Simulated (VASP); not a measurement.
# Be3C (Fm-3m) in VASP: a series of runs

The runs below take Be3C through relaxation of cell and atoms, single point, with PBE.

Everything below comes from runs of VASP 6.6.1. Logs are shortened: lines on timing, memory, paths and dates and some standing lists are left out, and cuts for length are marked.

### 1 The cell of the first run

It takes space group Fm-3m (No. 225, cubic). Conventional cell: a = 5.174 Å, b = 5.174 Å, c = 5.174 Å, α = 90.00°, β = 90.00°, γ = 90.00°. Within 3.0 Å of Be (site symmetry m-3m) lie 8 Be at 2.24 Å and 6 C at 2.59 Å. Be (site symmetry -43m) has 10 Be at 2.24 to 2.59 Å and 4 C at 2.24 Å within 3.0 Å. C (site symmetry m-3m) has 14 Be at 2.24 to 2.59 Å within 3.0 Å.

### 2 Relaxation of cell and atoms, PBE

File INCAR:

```
SYSTEM = Be3C
PREC = Accurate ; ENCUT = 600
EDIFF = 1E-7 ; ISMEAR = 0
SIGMA = 0.1 ; LREAL = .FALSE.
LASPH = .TRUE. ; NELM = 120
ALGO = Normal ; ISIF = 3
LWAVE = .FALSE. ; LCHARG = .FALSE.
GGA = PE ; IBRION = 2
NSW = 90 ; EDIFFG = -0.04
GGA_COMPAT = .FALSE. ; NELMIN = 4
```

File KPOINTS:

```
regular mesh
0
G
  6 6 6
  0 0 0
```

File POSCAR:

```
Be3C
1.0
    0.0000000000      2.5872226272      2.5872226272
    2.5872226272      0.0000000000      2.5872226272
    2.5872226272      2.5872226272      0.0000000000
Be C
3 1
Direct
    0.5000000000      0.5000000000      0.5000000000
    0.2500000000      0.2500000000      0.2500000000
    0.7500000000      0.7500000000      0.7500000000
    0.0000000000      0.0000000000      0.0000000000
```

Potentials or basis: VASP PAW PBE potentials, release 64 (Be, C).

Run with:

```bash
cat potpaw_PBE.64/Be/POTCAR potpaw_PBE.64/C/POTCAR > POTCAR
mpirun -np 1 vasp_std > vasp.out
```

OUTCAR:

```text
SYSTEM = Be3C
   PREC = Accurate
   ENCUT = 600
   EDIFF = 1E-7
   ISMEAR = 0
   LREAL = .FALSE.
   LASPH = .TRUE.
   NELM = 120
   ISIF = 3
   GGA = PE
   IBRION = 2
   NSW = 90
   EDIFFG = -0.04
   NELMIN = 4

 ion  position               nearest neighbor table
   1  0.500  0.500  0.500-   2 2.24   2 2.24   2 2.24   2 2.24   3 2.24   3 2.24   3 2.24   3 2.24

   2  0.250  0.250  0.250-   1 2.24   1 2.24   1 2.24   1 2.24
   3  0.750  0.750  0.750-   1 2.24   1 2.24   1 2.24   1 2.24
   4  0.000  0.000  0.000-

  LATTYP: Found a face centered cubic cell.
 ALAT       =     5.1744452544

  Lattice vectors:

 A1 = (   0.0000000000,   2.5872226272,   2.5872226272)
 A2 = (   2.5872226272,   0.0000000000,   2.5872226272)
 A3 = (   2.5872226272,   2.5872226272,   0.0000000000)

Analysis of symmetry for initial positions (statically):
=====================================================================
 Subroutine PRICEL returns:
 Original cell was already a primitive cell.

 Routine SETGRP: Setting up the symmetry group for a
 face centered cubic supercell.

 Subroutine GETGRP returns: Found 48 space group operations
 (whereof 48 operations were pure point group operations)
 out of a pool of 48 trial point group operations.

The static configuration has the point symmetry O_h .

Analysis of symmetry for dynamics (positions and initial velocities):
=====================================================================
 Subroutine PRICEL returns:
 Original cell was already a primitive cell.

 Routine SETGRP: Setting up the symmetry group for a
 face centered cubic supercell.

 Subroutine GETGRP returns: Found 48 space group operations
 (whereof 48 operations were pure point group operations)
 out of a pool of 48 trial point group operations.

The dynamic configuration has the point symmetry O_h .

 Subroutine INISYM returns: Found 48 space group operations
 (whereof 48 operations are pure point group operations),
 and found     1 'primitive' translations

----------------------------------------------------------------------------------------

                                     Primitive cell

  volume of cell :      34.6363

  direct lattice vectors                    reciprocal lattice vectors
     0.000000000  2.587222627  2.587222627    -0.193257432  0.193257432  0.193257432
     2.587222627  0.000000000  2.587222627     0.193257432 -0.193257432  0.193257432
     2.587222627  2.587222627  0.000000000     0.193257432  0.193257432 -0.193257432
[... 71 lines left out ...]
   ISTART =      0    job   : 0-new  1-cont  2-samecut
   ICHARG =      2    charge: 1-file 2-atom 10-const
   ISPIN  =      1    spin polarized calculation?
   LNONCOLLINEAR =      F non collinear calculations
   LSORBIT =      F    spin-orbit coupling
   LASPH  =      T    aspherical Exc in radial PAW
   ENCUT  =  600.0 eV  44.10 Ry    6.64 a.u.   7.31  7.31  7.31*2*pi/ulx,y,z
   NELM   =    120;   NELMIN=  4; NELMDL= -5     # of ELM steps
   EDIFF  = 0.1E-06   stopping-criterion for ELM
   LREAL  =      F    real-space projection
   EDIFFG = -.4E-01   stopping-criterion for IOM
   NSW    =     90    number of steps for IOM
   IBRION =      2    ionic relax: 0-MD 1-quasi-New 2-CG
   NFREE  =      1    steps in history (QN), initial steepest desc. (CG)
   ISIF   =      3    stress and relaxation
   ISYM   =      2    0-nonsym 1-usesym 2-fastsym
   POTIM  = 0.5000    time-step for ionic-motion
   TEBEG  =    0.0;   TEEND  =   0.0 temperature during run
   PSTRESS=    0.0 pullay stress
   NELECT =      10.0000    total number of electrons
   NUPDOWN=      -1.0000    fix difference up-down
   EMIN   =  10.00;   EMAX   =-10.00  energy-range for DOS
   EFERMI =   0.00;   METHOD = LEGACY
   ISMEAR =     0;   SIGMA  =   0.10  broadening in eV -4-tet -1-fermi 0-gaus
   EFERMI_NEDOS =   21; number of points for ismear=-14 and -15
   IALGO  =     38    algorithm
   IMIX   =      4    mixing-type and parameters
     AMIX     =   0.40;   BMIX     =  1.00
     AMIX_MAG =   1.60;   BMIX_MAG =  1.00
  volume/ion in A,a.u.               =       8.66        58.43
  Fermi-wavevector in a.u.,A,eV,Ry     =   1.082009  2.044701 15.928944  1.170744
  Thomas-Fermi vector in A             =   2.218040
   LORBIT       =      0    0 simple, 1 ext, 2 COOP (PROOUT), +10 PAW based schemes
   GGA     = PE    functional components
   LHFCALC =     F    Hartree Fock is set to
   AEXX    =    0.0000 exact exchange contribution
   IVDW    =     0    specifies the selected vdW correction
   LEPSILON=     F    determine dielectric tensor
   LRPA    =     F    only Hartree local field effects (RPA)
 conjugate gradient relaxation of ions
 non-spin polarized calculation
 Gauss-broadening in eV      SIGMA  =   0.10
  energy-cutoff  :      600.00
  volume of cell :       34.64
 maximum number of plane-waves:      1173
 NGX is ok and might be reduce to    30
   NGX = 15   NGY = 15   NGZ = 15

--------------------------------------- Ionic step        1  -------------------------------------------

 number of electron      10.0000000 magnetization

 Free energy of the ion-electron system (eV)
  ---------------------------------------------------
  ext. energy  EPLUGINS =         0.00000000
  ---------------------------------------------------
  free energy    TOTEN  =       -15.99910019 eV

  energy without entropy =      -15.99238605  energy(sigma->0) =      -15.99574312

------------------------ aborting loop because EDIFF is reached ----------------------------------------

  FORCE on cell =-STRESS in cart. coord.  units (eV):
  Direction    XX          YY          ZZ          XY          YZ          ZX
  --------------------------------------------------------------------------------------
  -------------------------------------------------------------------------------------
  Total       -2.2167260     -2.2167260     -2.2167260      0.0000000      0.0000000      0.0000000
  in kB     -102.5394990   -102.5394990   -102.5394990      0.0000000      0.0000000      0.0000000
  external PRESSURE =    -102.5394990 kB  Pullay stress =       0.0000000 kB
[... 63 lines left out ...]
--------------------------------------- Ionic step        3  -------------------------------------------

 number of electron      10.0000000 magnetization

 Free energy of the ion-electron system (eV)
  ---------------------------------------------------
  ext. energy  EPLUGINS =         0.00000000
  ---------------------------------------------------
  free energy    TOTEN  =       -16.12710288 eV

  energy without entropy =      -16.11770347  energy(sigma->0) =      -16.12240318

 E-fermi :   7.9376     XC(G=0): -11.0737

 val. band max:        7.8789473779   @ k =   0.3333   0.0000   0.0000
 cond. band min:       7.9590405419   @ k =  -0.3333   0.3333   0.1667
 fundamental gap:      0.0800931639
 Fermi energy:         7.9375694794

 k-point     1 :       0.0000    0.0000    0.0000
  band No.  band energies     occupation
      1      -7.0276      2.00000
      2       5.4066      2.00000
      3       5.4066      2.00000
      4       5.4066      2.00000
      5       7.2744      2.00000
      6       8.7724      0.00000
      7       8.7724      0.00000
      8       8.7724      0.00000
      9      11.1658      0.00000
[... 209 lines left out ...]
  FREE ENERGIE OF THE ION-ELECTRON SYSTEM (eV)
  ---------------------------------------------------
  free  energy   TOTEN  =       -16.1271028813 eV

  energy  without entropy=      -16.1177034706  energy(sigma->0) =      -16.12240318

 reached required accuracy - stopping structural energy minimisation
```

OSZICAR:

```text
N       E                     dE             d eps       ncg     rms          rms(c)
DAV:   1     0.105495609707E+02    0.10550E+02   -0.48539E+03   288   0.108E+03
DAV:   2    -0.149187554025E+02   -0.25468E+02   -0.24466E+02   424   0.140E+02
DAV:   3    -0.160874639147E+02   -0.11687E+01   -0.11592E+01   378   0.269E+01
[... 26 lines left out ...]
DAV:   4    -0.161271107214E+02    0.12551E-03   -0.23651E-04   402   0.965E-02    0.211E-02
DAV:   5    -0.161271030916E+02    0.76298E-05   -0.52313E-05   395   0.485E-02    0.709E-03
DAV:   6    -0.161271031409E+02   -0.49256E-07   -0.25325E-06   355   0.138E-02    0.292E-03
DAV:   7    -0.161271028188E+02    0.32206E-06   -0.63272E-07   318   0.501E-03    0.103E-03
DAV:   8    -0.161271028813E+02   -0.62478E-07   -0.17721E-08   162   0.135E-03
   3 F= -.16127103E+02 E0= -.16122403E+02  d E =-.128003E+00
```

CONTCAR:

```text
Be3C
   1.00000000000000
     0.0000000000000000    2.4909800529393533    2.4909800529393533
     2.4909800529393533    0.0000000000000000    2.4909800529393533
     2.4909800529393533    2.4909800529393533    0.0000000000000000
  Be              C
     3     1
Direct
     0.5000000000000000    0.5000000000000000    0.5000000000000000
     0.2500000000000000    0.2500000000000000    0.2500000000000000
     0.7500000000000000    0.7500000000000000    0.7500000000000000
     0.0000000000000000    0.0000000000000000    0.0000000000000000

  0.00000000E+00  0.00000000E+00  0.00000000E+00
  0.00000000E+00  0.00000000E+00  0.00000000E+00
  0.00000000E+00  0.00000000E+00  0.00000000E+00
  0.00000000E+00  0.00000000E+00  0.00000000E+00
```

It took 30 s on 1 thread of Intel Xeon 8481C, shared host; peak memory 0.16 GiB.

Results:

| Property | Result |
| --- | --- |
| Free energy | -16.1271 eV |
| Relaxed volume | 7.73 Å³/atom |
| Relaxed cell | a = 3.523 Å, b = 3.523 Å, c = 3.523 Å, α = 60.00°, β = 60.00°, γ = 60.00° |
| Space group after relaxing (to 0.1 Å) | Fm-3m (No. 225) |
| Energy gained by relaxing | 32.0 meV/atom |
| Ionic steps | 3 |
| Pressure after relaxing | -0.1 GPa |
| Band gap on the k mesh | zero (bands 5 and 6 overlap by 0.81 eV) |

The path:
| step | energy change (eV) | largest force (eV/Å) | pressure (GPa) | volume (Å³) |
| --- | --- | --- | --- | --- |
| 1 | 0.0000 | 0.0000 | -10.25 | 34.64 |
| 2 | -0.1168 | 0.0000 | -3.33 | 31.93 |
| 3 | -0.1280 | 0.0000 | -0.09 | 30.91 |

Final structure:
```cif
data_structure
_symmetry_space_group_name_H-M 'P 1'
_symmetry_Int_Tables_number 1
_cell_length_a 3.5228
_cell_length_b 3.5228
_cell_length_c 3.5228
_cell_angle_alpha 60.000
_cell_angle_beta 60.000
_cell_angle_gamma 60.000
_cell_volume 30.91
loop_
_atom_site_label
_atom_site_type_symbol
_atom_site_fract_x
_atom_site_fract_y
_atom_site_fract_z
_atom_site_occupancy
Be1 Be 0.50000 0.50000 0.50000 1
Be2 Be 0.25000 0.25000 0.25000 1
Be3 Be 0.75000 0.75000 0.75000 1
C1 C 0.00000 0.00000 0.00000 1
```

Levels at points of the mesh, in eV from the Fermi level:
```
           k point  band 2  band 3  band 4  band 5  band 6  band 7  band 8  band 9
(0.00, 0.00, 0.00)   -2.53   -2.53   -2.53   -0.66    0.83    0.83    0.83    3.23
(0.50, 0.00, 0.00)   -9.57   -3.55   -3.55   -0.68   -0.68   -0.55    3.88    7.77
(0.50, 0.50, 0.00)   -8.59   -6.37   -6.37   -3.21    0.67    5.01    5.01    6.09
```

### 3 Single point, PBE

This run uses another cell than the first one, of 7.73 Å³/atom.

File INCAR:

```
PREC = Accurate ; ENCUT = 600
EDIFF = 1E-6 ; ISMEAR = 0
SIGMA = 0.1 ; LREAL = False
LASPH = True ; NELM = 120
ALGO = Normal ; ISIF = 2
LWAVE = False ; LCHARG = True
GGA = PE ; LELF = True
LVHAR = True ; NBANDS = 13
GGA_COMPAT = False
```

File KPOINTS:

```
Automatic mesh
0
Gamma
  6 6 6
```

File POSCAR:

```
Be3C
1.0
    0.0000000000      2.4911407875      2.4911407875
    2.4911407875      0.0000000000      2.4911407875
    2.4911407875      2.4911407875      0.0000000000
Be C
3 1
Direct
    0.5000000000      0.5000000000      0.5000000000
    0.2500000000      0.2500000000      0.2500000000
    0.7500000000      0.7500000000      0.7500000000
    0.0000000000      0.0000000000      0.0000000000
```

Potentials or basis: VASP PAW PBE potentials, release 64 (Be, C).

Run with:

```bash
cat potpaw_PBE.64/Be/POTCAR potpaw_PBE.64/C/POTCAR > POTCAR
mpirun -np 1 vasp_std > vasp.out
```

It took 6.8 s on 1 thread of Intel Xeon 8481C, shared host; peak memory 0.15 GiB.

The run converged. Its results:

| Item | Value |
| --- | --- |
| Free energy | -16.1252 eV |
| Pressure | -0.1 GPa |
| Band gap on the k mesh | zero (bands 5 and 6 overlap by 0.81 eV) |

Levels at points of the mesh, in eV from the Fermi level:
```
           k point  band 2  band 3  band 4  band 5  band 6  band 7  band 8  band 9
(0.00, 0.00, 0.00)   -2.53   -2.53   -2.53   -0.66    0.84    0.84    0.84    3.23
(0.50, 0.00, 0.00)   -9.56   -3.54   -3.54   -0.68   -0.68   -0.55    3.88    7.76
(0.50, 0.50, 0.00)   -8.58   -6.37   -6.37   -3.21    0.67    5.01    5.01    6.09
```

Caveat: the k points lie up to 0.36 Å⁻¹ apart, too coarse for converged energies and pressures of a metal.

The gap in the log of VASP goes by the Fermi energy; the results here count the filled bands.